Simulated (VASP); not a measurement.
# Fe (Fmmm) in VASP: further runs

Fe is run at these levels: LDA; tasks: electric field gradients.

Everything below comes from runs of VASP 6.6.1. Logs are shortened: lines on timing, memory, paths and dates and some standing lists are left out, and cuts for length are marked.

## Step 1: The cell of the first run

The structure is orthorhombic, space group Fmmm (No. 69). Conventional cell: a = 3.057 Å, b = 3.930 Å, c = 3.961 Å, α = 90.00°, β = 90.00°, γ = 90.00°. Fe (site symmetry mmm) has 14 Fe at 2.49 to 3.06 Å within 3.3 Å.

## Step 2: Electric field gradients, LDA, collinear spin, ferromagnetic start (equal xx and yy strain of +2 %)

INCAR

```
SYSTEM = Fe
PREC = Accurate ; ENCUT = 520
EDIFF = 1E-8 ; ISMEAR = -1
SIGMA = 0.05 ; LREAL = .False.
LASPH = .True. ; NELM = 200
ALGO = Normal ; ISIF = 2
LWAVE = .False. ; LCHARG = .False.
ISPIN = 2 ; MAGMOM = 3
LORBIT = 11 ; LMAXMIX = 4
LEFG = .True. ; NBANDS = 14
GGA_COMPAT = .False.
```

KPOINTS

```
regular mesh
0
Gamma
  16 16 16
  0 0 0
```

POSCAR

```
Fe
1.0
    0.0000000000      1.9805744844      1.9651051623
    1.5284085041      0.0000000000      1.9651051623
    1.5284085041      1.9805744844      0.0000000000
Fe
1
Direct
    0.0000000000      0.0000000000      0.0000000000
```

Potentials or basis: VASP PAW LDA potentials, release 64 (Fe).

Launch:

```console
cat potpaw_LDA.64/Fe/POTCAR > POTCAR
mpirun -np 1 vasp_std > vasp.out
```

OUTCAR:

```text
SYSTEM = Fe
   PREC = Accurate
   ENCUT = 520
   EDIFF = 1E-8
   ISMEAR = -1
   LREAL = .False.
   LASPH = .True.
   NELM = 200
   ISIF = 2
   ISPIN = 2
   LORBIT = 11

 ion  position               nearest neighbor table
   1  0.000  0.000  0.000-

  LATTYP: Found a face centered orthorhombic cell.
 ALAT       =     3.0568170082
 B/A-ratio  =     1.2857198563
 C/A-ratio  =     1.2958410524

  Lattice vectors:

 A1 = (   0.0000000000,   1.9805744844,  -1.9651051623)
 A2 = (   1.5284085041,   1.9805744844,   0.0000000000)
 A3 = (   1.5284085041,   0.0000000000,  -1.9651051623)

Analysis of symmetry for initial positions (statically):
=====================================================================
 Subroutine PRICEL returns:
 Original cell was already a primitive cell.

 Routine SETGRP: Setting up the symmetry group for a
 face centered orthorhombic supercell.

 Subroutine GETGRP returns: Found  8 space group operations
 (whereof  8 operations were pure point group operations)
 out of a pool of  8 trial point group operations.

The static configuration has the point symmetry D_2h.

Analysis of symmetry for dynamics (positions and initial velocities):
=====================================================================
 Subroutine PRICEL returns:
 Original cell was already a primitive cell.

 Routine SETGRP: Setting up the symmetry group for a
 face centered orthorhombic supercell.

 Subroutine GETGRP returns: Found  8 space group operations
 (whereof  8 operations were pure point group operations)
 out of a pool of  8 trial point group operations.

The dynamic configuration has the point symmetry D_2h.

Analysis of structural, dynamic, and magnetic symmetry:
=====================================================================
 Subroutine PRICEL returns:
 Original cell was already a primitive cell.

 Routine SETGRP: Setting up the symmetry group for a
 face centered orthorhombic supercell.

 Subroutine GETGRP returns: Found  8 space group operations
 (whereof  8 operations were pure point group operations)
 out of a pool of  8 trial point group operations.

The overall configuration has the point symmetry D_2h.

 Subroutine INISYM returns: Found  8 space group operations
 (whereof  8 operations are pure point group operations),
 and found     1 'primitive' translations

----------------------------------------------------------------------------------------

                                     Primitive cell

  volume of cell :      11.8972

  direct lattice vectors                    reciprocal lattice vectors
     0.000000000  1.980574484  1.965105162    -0.327137672  0.252452005  0.254439309
     1.528408504  0.000000000  1.965105162     0.327137672 -0.252452005  0.254439309
     1.528408504  1.980574484  0.000000000     0.327137672  0.252452005 -0.254439309

  length of vectors
     2.790038277  2.489512172  2.501740963     0.485273566  0.485273566  0.485273566

  position of ions in fractional coordinates (direct lattice)
     0.000000000  0.000000000  0.000000000

  ion indices of the primitive-cell ions
   primitive index   ion index
                 1           1

----------------------------------------------------------------------------------------

 KPOINTS: regular mesh

Automatic generation of k-mesh.
 Grid dimensions read from file:
 generate k-points for:   16   16   16

 Generating k-lattice:

  Cartesian coordinates                     Fractional coordinates (reciprocal lattice)
    -0.020446105  0.015778250  0.015902457     0.062500000 -0.000000000 -0.000000000
     0.020446105 -0.015778250  0.015902457     0.000000000  0.062500000  0.000000000
     0.020446105  0.015778250 -0.015902457     0.000000000  0.000000000  0.062500000

  Length of vectors
     0.030329598  0.030329598  0.030329598

  Shift w.r.t. Gamma in fractional coordinates (k-lattice)
     0.000000000  0.000000000  0.000000000
[... 65 lines left out ...]
   EFERMI =   0.00;   METHOD = LEGACY
   ISMEAR =    -1;   SIGMA  =   0.05  broadening in eV -4-tet -1-fermi 0-gaus
   EFERMI_NEDOS =   21; number of points for ismear=-14 and -15
   IALGO  =     38    algorithm
   IMIX   =      4    mixing-type and parameters
     AMIX     =   0.40;   BMIX     =  1.00
     AMIX_MAG =   1.60;   BMIX_MAG =  1.00
  volume/ion in A,a.u.               =      11.90        80.29
  Fermi-wavevector in a.u.,A,eV,Ry     =   1.434243  2.710326 27.987898  2.057052
  Thomas-Fermi vector in A             =   2.553673
   LORBIT       =     11    0 simple, 1 ext, 2 COOP (PROOUT), +10 PAW based schemes
   GGA     = CA    functional components
   LHFCALC =     F    Hartree Fock is set to
   AEXX    =    0.0000 exact exchange contribution
   IVDW    =     0    specifies the selected vdW correction
   LEPSILON=     F    determine dielectric tensor
   LRPA    =     F    only Hartree local field effects (RPA)
 spin polarized calculation
  energy-cutoff  :      520.00
  volume of cell :       11.90
 maximum number of plane-waves:       337
 NGX is ok and might be reduce to    24

 number of electron       7.9999999 magnetization       2.2257542

 Free energy of the ion-electron system (eV)
  ---------------------------------------------------
  ext. energy  EPLUGINS =         0.00000000
  ---------------------------------------------------
  free energy    TOTEN  =        -9.07153894 eV

  energy without entropy =       -9.06153196  energy(sigma->0) =       -9.06653545

 E-fermi :   5.2249     XC(G=0): -13.1561

 val. band max:        5.2243294558   @ k =   0.4375   0.1250   0.3125
 cond. band min:       5.2253945445   @ k =   0.4375   0.1875   0.1875
 fundamental gap:      0.0010650887
 Fermi energy:         5.2248646650

 spin component 1

 k-point     1 :       0.0000    0.0000    0.0000
  band No.  band energies     occupation
      1      -3.0535      1.00000
      2       2.8705      1.00000
      3       2.9324      1.00000
      4       3.3249      1.00000
      5       4.0093      1.00000
      6       4.4364      1.00000
      7      28.4636      0.00000
      8      30.0984      0.00000
      9      30.2511      0.00000
     10      33.9468      0.00000
     11      34.7518      0.00000
     12      35.1665      0.00000
     13      35.4725      0.00000
     14      35.5204      0.00000
[... 379 lines left out ...]
      3       2.9805      1.00000
      4       3.4398      1.00000
      5       3.9167      1.00000
      6       4.4024      1.00000
      7      26.6616      0.00000
      8      28.1451      0.00000
      9      29.8669      0.00000
     10      32.5726      0.00000
     11      33.1584      0.00000
     12      35.0946      0.00000
     13      35.6947      0.00000
     14      37.5640      0.00000

 [... further k-points ...]

 spin component 2

 k-point     1 :       0.0000    0.0000    0.0000
  band No.  band energies     occupation
      1      -2.6724      1.00000
      2       4.6557      0.99999
      3       4.7392      0.99994
      4       5.2563      0.34771
      5       6.2218      0.00000
      6       6.8069      0.00000
      7      28.6041      0.00000
      8      30.2797      0.00000
      9      30.4472      0.00000
     10      34.5221      0.00000
     11      35.5043      0.00000
     12      35.5786      0.00000
     13      36.3073      0.00000
     14      36.3577      0.00000
[... 379 lines left out ...]
      3       4.7925      0.99982
      4       5.3687      0.05333
      5       6.1034      0.00000
      6       6.7675      0.00000
      7      27.0763      0.00000
      8      28.5666      0.00000
      9      30.1285      0.00000
     10      33.2180      0.00000
     11      33.7601      0.00000
     12      35.7567      0.00000
     13      36.1892      0.00000
     14      38.3311      0.00000

 [... further k-points ...]

------------------------ aborting loop because EDIFF is reached ----------------------------------------

  FORCE on cell =-STRESS in cart. coord.  units (eV):
  Direction    XX          YY          ZZ          XY          YZ          ZX
  --------------------------------------------------------------------------------------
  -------------------------------------------------------------------------------------
  Total       -2.1547503     -1.6046124     -1.5380076      0.0000000      0.0000000     -0.0000000
  in kB     -290.1757544   -216.0898221   -207.1202875      0.0000000      0.0000000     -0.0000000
  external PRESSURE =    -237.7952880 kB  Pullay stress =       0.0000000 kB

 VOLUME and BASIS-vectors are now :
 -----------------------------------------------------------------------------
  energy-cutoff  :      520.00
  volume of cell :       11.90
      direct lattice vectors                 reciprocal lattice vectors
     0.000000000  1.980574484  1.965105162    -0.327137672  0.252452005  0.254439309
     1.528408504  0.000000000  1.965105162     0.327137672 -0.252452005  0.254439309
     1.528408504  1.980574484  0.000000000     0.327137672  0.252452005 -0.254439309

 POSITION                                       TOTAL-FORCE (eV/Angst)
 -----------------------------------------------------------------------------------
      0.00000      0.00000      0.00000         0.000000     -0.000000      0.000000
 -----------------------------------------------------------------------------------
    total drift:                               -0.000000     -0.000000     -0.000000

  FREE ENERGIE OF THE ION-ELECTRON SYSTEM (eV)
  ---------------------------------------------------
  free  energy   TOTEN  =        -9.0715389445 eV

  energy  without entropy=       -9.0615319576  energy(sigma->0) =       -9.06653545

 Electric field gradients (V/A^2)
---------------------------------------------------------------------
 ion       V_xx      V_yy      V_zz      V_xy      V_xz      V_yz
---------------------------------------------------------------------
   1       7.034    -3.480    -3.554    -0.001    -0.000     0.001
---------------------------------------------------------------------

 Electric field gradients after diagonalization (V/A^2)
 (convention: |V_zz| > |V_xx| > |V_yy|)
----------------------------------------------------------------------
 ion       V_xx      V_yy      V_zz     asymmetry (V_yy - V_xx)/ V_zz
----------------------------------------------------------------------
   1      -3.554    -3.480     7.034       0.011
----------------------------------------------------------------------

           NMR quadrupolar parameters

 Cq : quadrupolar parameter    Cq=e*Q*V_zz/h
 eta: asymmetry parameters     (V_yy - V_xx)/ V_zz
 Q  : nuclear electric quadrupole moment in mb (millibarn)
----------------------------------------------------------------------
 ion       Cq(MHz)       eta       Q (mb)
----------------------------------------------------------------------
   1       0.017       0.011       1.000
----------------------------------------------------------------------

 total charge

# of ion       s       p       d       tot
------------------------------------------
    1        0.471   0.494   6.225   7.190

 magnetization (x)

# of ion       s       p       d       tot
------------------------------------------
    1       -0.011  -0.032   2.247   2.203
```

Run time: 7.5 min. Hardware: 1 thread of AMD EPYC 9755, shared host; peak memory 0.22 GiB.

Results:

| Quantity | Value |
| --- | --- |
| Free energy | -9.0715 eV |
| Pressure | -23.8 GPa |
| Net moment | 2.23 μB per cell |
| Site moments | Fe +2.20 μB |
| Largest electric field gradient by atom | Fe +7.0 V/Å² |
| Valence electrons inside the program's atomic spheres | Fe 7.19 |

Levels at points of the mesh, in eV from the Fermi level:
Spin up:
```csv
k point,band 2,band 3,band 4,band 5,band 6,band 7,band 8,band 9
"(0.00, 0.00, 0.00)",-2.35,-2.29,-1.90,-1.22,-0.79,23.24,24.87,25.03
"(0.50, 0.00, 0.00)",-3.02,-1.30,-0.66,0.21,0.27,6.64,18.54,20.31
"(0.50, 0.50, 0.00)",-3.59,-0.65,-0.60,0.40,0.99,7.66,16.54,17.50
"(0.50, 0.00, 0.50)",-3.61,-0.62,-0.56,0.36,0.85,7.48,16.69,17.66
"(0.00, 0.50, 0.50)",-4.43,-0.04,0.10,0.16,7.30,10.62,10.62,13.91
```
Spin down:
| k point | band 1 | band 2 | band 3 | band 4 | band 5 | band 6 | band 7 |
| --- | --- | --- | --- | --- | --- | --- | --- |
| (0.00, 0.00, 0.00) | -7.90 | -0.57 | -0.49 | 0.03 | 1.00 | 1.58 | 23.38 |
| (0.50, 0.00, 0.00) | -3.46 | -1.30 | 0.57 | 0.90 | 1.65 | 2.39 | 8.00 |
| (0.50, 0.50, 0.00) | -3.41 | -1.99 | 1.37 | 1.64 | 1.74 | 2.48 | 8.98 |
| (0.50, 0.00, 0.50) | -3.42 | -2.02 | 1.23 | 1.67 | 1.77 | 2.46 | 8.81 |
| (0.00, 0.50, 0.50) | -3.03 | -2.82 | 2.10 | 2.17 | 2.22 | 7.76 | 11.10 |

Electric field gradients, principal values (V/Å²):
```tsv
atom	least	middle	greatest (by size)
1 Fe	-3.480	-3.554	7.034
```

Caveat: the cell differs from its parent crystal (equal xx and yy strain of +2 %); the stress differs along the axes, from -29 to -21 GPa; without QUAD_EFG the Cq values of the log hold for a quadrupole moment of 1 mb, not for the nuclei.

(Continued in part 2 of 2.)
